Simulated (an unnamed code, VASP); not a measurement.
# One calculation of EuMo, two programs

Contents of INCAR:

```
SYSTEM = EuMo
  ALGO = Normal
  EDIFF = 1E-6
  EDIFFG = -0.04
  ENCUT = 600
  GGA = PE
  IBRION = 2
  ISIF = 3
  ISMEAR = 0
  ISPIN = 2
  LASPH = .True.
  LCHARG = .False.
  LMAXMIX = 6
  LORBIT = 11
  LREAL = .False.
  LWAVE = .False.
  MAGMOM = 7 0
  NELM = 150
  NSW = 90
  PREC = Accurate
  SIGMA = 0.1
```

Contents of KPOINTS:

```
k-points
0
Gamma
  6 6 6
  0 0 0
```

POSCAR

```
EuMo
1.0
    0.0000000000      2.9065556100      2.9065556100
    2.9065556100      0.0000000000      2.9065556100
    2.9065556100      2.9065556100      0.0000000000
Eu Mo
1 1
Direct
    0.0000000000      0.0000000000      0.0000000000
    0.7500000000      0.7500000000      0.7500000000
```

Input for the unnamed code:

```yaml
crystal:
  lattice:
    - [0.0, 2.90655561, 2.90655561]
    - [2.90655561, 0.0, 2.90655561]
    - [2.90655561, 2.90655561, 0.0]
  atoms:
    - { symbol: Eu, position: [0.0, 0.0, 0.0], spin: 7.0 }
    - { symbol: Mo, position: [0.75, 0.75, 0.75] }
basis:
  ecutwfc: 420
kpoints:
  mp_grid: { grid: [6, 6, 6] }
hamiltonian:
  xc: pbe
scf:
  occupations: { method: gaussian, width: 0.1 }
  lower_state_search: "off"
output:
  forces: true
  stress: true
  eigenvalues: true
  populations: true
magnetization:
  spin_polarized: true
relax:
  adjacent_minimum: "off"
  f_tol: 0.04
  max_steps: 70
  cell: { stress_tol: 0.4 }
```

Change from the starting cell: species swapped into the HgSe type (F-43m, No. 216).

Alike in both runs: task relaxation of cell and atoms; functional PBE; k mesh 6 × 6 × 6; occupations gaussian, width 0.1 eV; collinear spin.

```csv
,VASP,unnamed code
version,VASP 6.6.1,unnamed code
potentials or method,"VASP PAW PBE potentials, release 64 (Eu, Mo_sv), cutoff 600 eV","scalar-relativistic, plane waves, PAW"
valence electrons in the cell,31,31
```

The unnamed code gave:

| Item | Value |
| --- | --- |
| gap on the k mesh at the Fermi level, each at its own relaxed structure (eV) | none |
| net moment per atom (μB) | 1.85 |
| size of the moment on the site where the two differ most (μB) | 2.04 |
| relaxed volume (Å³/atom) | 28.66 |
| relaxed cell length with the largest relative difference (Å) | 4.328 |

**Question.** Which values does VASP return?

**Answer.** gap on the k mesh at the Fermi level, each at its own relaxed structure (eV): none; net moment per atom (μB): 1.82; size of the moment on the site where the two differ most (μB): 2.45; relaxed volume (Å³/atom): 29.46; relaxed cell length with the largest relative difference (Å): 4.368.

Site moments also hang on the region over which each program counts them. A gap of «none» marks a metal or a gap that the smearing closes.

Spin-orbit coupling is off throughout. Noted on VASP's run: the volume moved by over 15 %.

Cost of the runs:

- unnamed code: 49 s of wall time on 1 thread of an Arm Neoverse N1, started by `dft run input.yaml --threads 1 --pin off --max-ram 2560MiB --backend cpu --events-out ev --progress --plain --runs-dir out`.

Each run was timed once on a shared host, so it is rough. The unnamed code's time covers its whole relaxation, of 4 steps. The unnamed code was a development build. These times show the scale of the cost.
